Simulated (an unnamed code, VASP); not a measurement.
## BaO in VASP and in the unnamed code

The input INCAR:

```
SYSTEM = BaO
PREC = Accurate
ENCUT = 520
EDIFF = 1E-6
ISMEAR = 0
SIGMA = 0.05
LREAL = .False.
LASPH = .True.
NELM = 120
ALGO = Normal
ISIF = 2
LWAVE = .False.
LCHARG = .False.
LDIPOL = .True.
IDIPOL = 3
DIPOL = 0.5 0.5 0.331
GGA = PE
NBANDS = 42
GGA_COMPAT = .False.
NELMDL = -8
```

Contents of KPOINTS:

```
Automatic mesh
0
Gamma
  8 8 1
  0 0 0
```

POSCAR

```
BaO
1.0
    3.9414296015      0.0000000000      0.0000000000
    0.0000000000      3.9414296015      0.0000000000
    0.0000000000      0.0000000000     29.2904672871
Ba O
4 4
Direct
    0.0000000000      0.0000000000      0.1892757314
    0.5000000000      0.5000000000      0.2825924414
    1.0000000000      1.0000000000      0.3800734312
    0.5000000000      0.5000000000      0.4742009885
    0.5000000000      0.5000000000      0.1950753461
    0.0000000000      1.0000000000      0.2774360180
    0.5000000000      0.5000000000      0.3840258197
    0.0000000000      1.0000000000      0.4664343627
```

Input for the unnamed code:

```yaml
crystal:
  lattice:
    - [3.9414296015, 0.0, 0.0]
    - [0.0, 3.9414296015, 0.0]
    - [0.0, 0.0, 29.2904672871]
  atoms:
    - { symbol: Ba, position: [0.0, 0.0, 0.1892757314] }
    - { symbol: O, position: [0.5, 0.5, 0.1950753461] }
    - { symbol: Ba, position: [0.5, 0.5, 0.2825924414] }
    - { symbol: O, position: [0.0, 1.0, 0.277436018] }
    - { symbol: Ba, position: [1.0, 1.0, 0.3800734312] }
    - { symbol: O, position: [0.5, 0.5, 0.3840258197] }
    - { symbol: Ba, position: [0.5, 0.5, 0.4742009885] }
    - { symbol: O, position: [0.0, 1.0, 0.4664343627] }
basis:
  ecutwfc: 420
kpoints:
  mp_grid: { grid: [8, 8, 1] }
hamiltonian:
  xc: pbe
  pseudopotentials: { kind: paw, paw: { folder: soft_1 } }
scf:
  occupations: { method: gaussian, width: 0.05 }
  n_extra_bands: 8
  max_iter: 160
output:
  forces: true
  eigenvalues: true
efield:
  axis: 3
  dipole_correction: true
```

Alike in both runs: task single point; functional PBE; k mesh 8 × 8 × 1; occupations gaussian, width 0.05 eV; no spin polarisation.

|  | VASP | unnamed code |
| --- | --- | --- |
| version | VASP 6.6.1 | unnamed code |
| potentials or method | VASP PAW PBE potentials, release 64 (Ba_sv, O) | scalar-relativistic, plane waves, PAW |
| plane-wave cutoff (eV) | 520 | 420 |
| valence electrons in the cell | 64 | 64 |

|  | VASP | unnamed code | unnamed code less VASP |
| --- | --- | --- | --- |
| gap on the k mesh at the Fermi level (eV) | 1.59 | 1.61 | +0.017 |
| least direct gap on the mesh (eV) | 1.66 | 1.72 | +0.058 |
| rms of the force components (eV/Å) | 0.146 | 0.128 | -0.0180 |

The unnamed code's warnings: vacuum below fermi.

Spin-orbit coupling is off throughout.

Run times:

|  | VASP | unnamed code |
| --- | --- | --- |
| wall time | not given | 21 s |
| run on | 1 core | 4 threads |
| processor | virtual AMD Turin | AMD EPYC 7R43 (Zen 3) |
| launch command | `mpirun -np 1 vasp_std > vasp.out` | `dft run input.yaml --threads 4 --pin off --max-ram 12288MiB --backend cpu --events-out ev --progress --plain --runs-dir out` |

Each time is that of a single run on a shared host, so it is rough. A time includes anything else that the run computed. The unnamed code was a development build. These times show the scale of the cost.
